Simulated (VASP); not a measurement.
# Zn2B3: single point with PBE

Crystal: Zn2B3.

```
CELL_PARAMETERS angstrom
2.52803 1.45956 2.75579
-2.52803 1.45956 2.75579
0.00000 -2.91912 2.75579
ATOMIC_POSITIONS crystal
Zn 0.01637 0.01637 0.01637
Zn 0.45061 0.45061 0.45061
B 0.61748 0.94070 0.61748
B 0.61748 0.61748 0.94070
B 0.94070 0.61748 0.61748
```

The cell was generated, and may not be a known phase.

```json
{
 "Program": "VASP 6.6.1",
 "Task": "single point",
 "Functional": "PBE",
 "Potentials or basis": "VASP PAW PBE potentials, release 64 (Zn, B)",
 "Cutoff": "500 eV",
 "k mesh": "4 × 4 × 4",
 "Occupations": "gaussian, width 0.2 eV",
 "Spin": "no spin polarisation",
 "Dipole correction": "no",
 "Further INCAR settings": "ALGO = Normal; EDIFF = 1e-06; NBANDS = 24"
}
```

The pressure is 0.2 GPa. The largest force is 0.015 eV/Å. The band gap on the k mesh is zero (an odd number of electrons rules out a gap without spin polarisation).

Forces in eV/Å, atoms in the order of the input:
```
Zn   0.000  0.000 -0.015
Zn   0.000  0.000  0.012
B    0.011 -0.006  0.001
B    0.000  0.012  0.001
B   -0.011 -0.006  0.001
```

Stress tensor (GPa, compression positive):
```
0.25 0.00 0.00
0.00 0.25 0.00
0.00 0.00 0.12
```

Levels at points of the mesh, in eV from the Fermi level:
| k point | band 15 | band 16 | band 17 | band 18 | band 19 | band 20 |
| --- | --- | --- | --- | --- | --- | --- |
| (0.00, 0.00, 0.00) | -2.16 | -2.03 | -2.03 | 2.23 | 2.93 | 2.93 |
| (0.50, 0.00, 0.00) | -2.30 | -0.40 | -0.25 | 1.66 | 2.09 | 3.65 |
| (0.50, 0.50, 0.00) | -3.10 | -1.63 | 0.49 | 1.25 | 2.74 | 5.21 |
| (0.50, 0.50, 0.50) | -4.28 | -2.51 | -2.51 | 0.04 | 4.75 | 4.75 |

Run time: 22 s on 1 thread of Intel Xeon 8481C, on a shared host, peak memory 0.17 GiB.

Caveat: the k points lie up to 0.41 Å⁻¹ apart, too coarse for converged energies and pressures of a metal; an odd number of electrons without spin polarisation forces a metal; a magnetic or distorted state may lie lower.
